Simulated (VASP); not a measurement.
**HPbNO4: single point with PBE**

The system is HPbNO4.

```
H Pb N O
1.0
     4.30192    0.00000    0.00000
    -2.09648    5.16093    0.00000
    -2.14438   -1.80635    4.85714
H Pb N O
1 1 1 4
Direct
  0.99571 0.04048 0.91478
  0.50426 0.81880 0.14571
  0.00610 0.47193 0.50005
  0.00064 0.92925 0.03231
  0.19184 0.73296 0.60666
  0.81519 0.36063 0.24047
  0.01146 0.32499 0.65052
```

The cell was generated, and may not be a known phase.

```json
{
 "Program": "VASP 6.6.1",
 "Task": "single point",
 "Functional": "PBE",
 "Potentials or basis": "VASP PAW PBE potentials, release 64 (H, Pb_d, N, O)",
 "Cutoff": "600 eV",
 "k mesh": "6 × 4 × 4",
 "Occupations": "gaussian, width 0.1 eV",
 "Spin": "no spin polarisation",
 "Dipole correction": "no",
 "Further INCAR settings": "ALGO = Normal; EDIFF = 1e-06; NBANDS = 31"
}
```

| Item | Value |
| --- | --- |
| Pressure | 0.5 GPa |
| Largest force | 0.376 eV/Å |
| Band gap on the k mesh | 2.79 eV (least direct gap 3.10 eV) |

Forces in eV/Å, atoms in the order of the input:
```
H    0.002  0.111 -0.079
Pb   0.002  0.019 -0.008
N    0.005  0.023 -0.030
O   -0.002 -0.103  0.074
O    0.005  0.320  0.198
O   -0.010 -0.080 -0.363
O   -0.001 -0.289  0.209
```

Stress tensor (GPa, compression positive):
```
-0.58  0.01  0.03
 0.01  1.01 -0.11
 0.03 -0.11  0.98
```

Levels at points of the mesh, in eV from the valence-band top:
```csv
k point,band 19,band 20,band 21,band 22,band 23,band 24,band 25,band 26
"(0.00, 0.00, 0.00)",-2.13,-2.11,-1.02,-0.41,3.26,4.46,5.20,5.94
"(0.50, 0.00, 0.00)",-2.07,-1.18,-0.69,0.00,3.12,4.22,5.47,5.92
"(0.00, 0.50, 0.00)",-1.62,-1.54,-1.03,-0.81,3.10,4.02,4.86,7.42
"(0.50, 0.50, 0.00)",-2.16,-0.86,-0.44,-0.30,2.85,5.25,5.30,5.87
"(0.00, 0.00, 0.50)",-1.62,-1.55,-1.02,-0.82,3.11,3.97,4.92,7.35
"(0.50, 0.00, 0.50)",-2.16,-0.85,-0.44,-0.32,2.84,5.26,5.28,5.89
"(0.00, 0.50, 0.50)",-1.88,-1.68,-0.95,-0.65,3.02,3.54,5.37,7.11
"(0.50, 0.50, 0.50)",-2.06,-1.16,-0.68,-0.02,3.11,4.22,5.49,5.89
```

It took 2.5 min on 1 thread of Intel(R) Xeon(R) Platinum 8488C (Sapphire Rapids), on a shared host, peak memory 0.39 GiB.

Caveat: spin-orbit coupling is left out, which moves the levels of the heavy elements. A k mesh can miss the band edges.
